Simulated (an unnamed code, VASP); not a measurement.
Si2Ni in VASP and in the unnamed code

```xyz
9
Lattice="2.6957 -2.6957 0.0000 2.6957 0.0000 -2.6957 6.2574 6.2574 6.2574" Properties=species:S:1:pos:R:3 pbc="T T T"
Si    5.8408    0.4494    0.4494
Si    3.1451   -2.2463    0.4494
Si    5.8408    3.1451    3.1451
Si    8.5365    3.1451    3.1451
Si    5.8408    0.4494    3.1451
Si    3.1451    0.4494    0.4494
Ni    4.4929    1.7972    1.7972
Ni    4.4929   -0.8985   -0.8985
Ni    7.1886    1.7972    4.4929
```

Alike in both runs: task single point; functional PBEsol; k mesh 14 × 14 × 5; occupations gaussian, width 0.15 eV; no spin polarisation.

|  | VASP | unnamed code |
| --- | --- | --- |
| version | VASP 6.6.1 | unnamed code |
| potentials or method | VASP PAW PBE potentials, release 64 (Si, Ni) | scalar-relativistic, plane waves, PAW |
| plane-wave cutoff (eV) | 520 | 420 |
| valence electrons in the cell | 54 | 78 |

|  | VASP | unnamed code | unnamed code less VASP |
| --- | --- | --- | --- |
| gap on the k mesh at the Fermi level (eV) | none | none | - |
| pressure (GPa) | -4.5 | -4.6 | -0.15 |
| traceless stress, the component that is largest in VASP (GPa) | 0.47 | 0.49 | +0.013 |
| rms of the force components (eV/Å) | 0.193 | 0.196 | +0.0021 |

VASP's potentials were made for PBE, not for PBEsol. Atom by atom the forces differ by 0.005 eV/Å (rms over components). A gap of «none» marks a metal or a gap that the smearing closes. VASP's potentials hold 54 valence electrons a cell and the unnamed code's 78, so a difference there can come from the potentials and not from the codes.

Cost of the runs:

- unnamed code: 21 s of wall time on 2 threads of an Intel Xeon Platinum 8259CL (Skylake/Cascade Lake), started by `dft run input.yaml --threads 2 --pin off --max-ram 5120MiB --backend cpu --events-out ev --progress --plain --runs-dir out`.

Each run was timed once on a host shared with other jobs, which can slow it. A run may also have computed things that aren't shown. The unnamed code was a development build.
